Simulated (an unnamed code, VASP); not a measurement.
Two plane-wave programs on SbMo3

```
Sb Mo
1.0
     5.67152    0.00000    0.00000
    -2.83576    4.91168    0.00000
     0.00000    0.00000    4.84470
Sb Mo
2 6
Direct
  0.33333 0.66667 0.25000
  0.66667 0.33333 0.75000
  0.83750 0.67501 0.25000
  0.16250 0.83750 0.75000
  0.32499 0.16250 0.25000
  0.16250 0.32499 0.75000
  0.83750 0.16250 0.25000
  0.67501 0.83750 0.75000
```

Alike in both runs: functional PBE; k mesh 3 × 3 × 4; occupations gaussian, width 0.1 eV; no spin polarisation.

The unnamed code relaxed the structure, and its values are those at the end. VASP's run is a single point on that final structure, the one shown.

```csv
,VASP,unnamed code
version,VASP 6.6.1,unnamed code
potentials or method,"VASP PAW PBE potentials, release 64 (Sb, Mo_sv)","scalar-relativistic, plane waves, PAW"
plane-wave cutoff (eV),520,420
valence electrons in the cell,94,114
```

|  | VASP | unnamed code | unnamed code less VASP |
| --- | --- | --- | --- |
| gap on the k mesh at the Fermi level (eV) | none | none | - |
| pressure (GPa) | 0.2 | 0.0 | -0.26 |
| rms of the force components (eV/Å) | 0.004 | 0.001 | -0.0033 |

A gap of «none» marks a metal or a gap that the smearing closes. The functional is the same, so the differences come from potentials, cutoffs and numerics. VASP's potentials hold 94 valence electrons a cell and the unnamed code's 114, so a difference there can come from the potentials and not from the codes.

The k mesh is coarse, so the values compare programs but aren't converged. Neither program's run includes spin-orbit coupling.

Run times:

|  | unnamed code | VASP |
| --- | --- | --- |
| wall time | 41 s | not given |
| run on | 1 thread | 1 core |
| processor | Arm Neoverse V2 | Intel Xeon 6975P-C (Granite Rapids) |
| launch command | `dft run input.yaml --threads 1 --pin off --max-ram 2560MiB --backend cpu --events-out ev --progress --plain --runs-dir out` | `mpirun -np 1 vasp_std > vasp.out` |

Each time is that of a single run on a shared host, so it is rough. The unnamed code's time covers its whole relaxation, of 7 steps. The unnamed code was a development build. These times show the scale of the cost.
